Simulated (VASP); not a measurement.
Input of a VASP 6.6.1 run:

INCAR

```
SYSTEM = SnTe
PREC = Accurate
ENCUT = 520
EDIFF = 1E-7
ISMEAR = 0
SIGMA = 0.03
LREAL = .FALSE.
LASPH = .TRUE.
NELM = 100
ALGO = Normal
ISIF = 2
LWAVE = .FALSE.
LCHARG = .TRUE.
GGA = PE
LELF = .TRUE.
LVHAR = .TRUE.
NBANDS = 17
```

The input KPOINTS:

```
regular mesh
0
G
  10 10 10
  0 0 0
```

The input POSCAR:

```
SnTe
1.0
    0.0000000000      3.1260158730      3.1260158730
    3.1260158730      0.0000000000      3.1260158730
    3.1260158730      3.1260158730      0.0000000000
Sn Te
1 1
Direct
    0.0057389344     -0.0057389344     -0.0057389344
    0.4946609020      0.5053390980      0.5053390980
```

Potentials or basis: VASP PAW PBE potentials, release 64 (Sn_d, Te).

Command:

```console
$ cat potpaw_PBE.64/Sn_d/POTCAR potpaw_PBE.64/Te/POTCAR > POTCAR
$ mpirun -np 1 vasp_std > vasp.out
```

Question: What does it give for the pressure?

Answer: 3.6 GPa.

Question: Estimate the band gap on the k mesh.

Answer: 0.24 eV.

Forces in eV/Å, atoms in the order of the input:
```
Sn   0.042  0.000  0.000
Te  -0.042  0.000  0.000
```

Caveat: the cell differs from its parent crystal (atoms displaced along a vibrational mode, the cell strained); the cell stands under pressure; semilocal functionals underestimate gaps, and a narrow one can read as zero; spin-orbit coupling is left out, which moves the levels of the heavy elements. A k mesh can miss the band edges.

The PBE single point behind this (2 atoms in its input) needed 45 s on one MPI rank of Intel Xeon 6975P-C (Granite Rapids). The host was shared with other jobs.
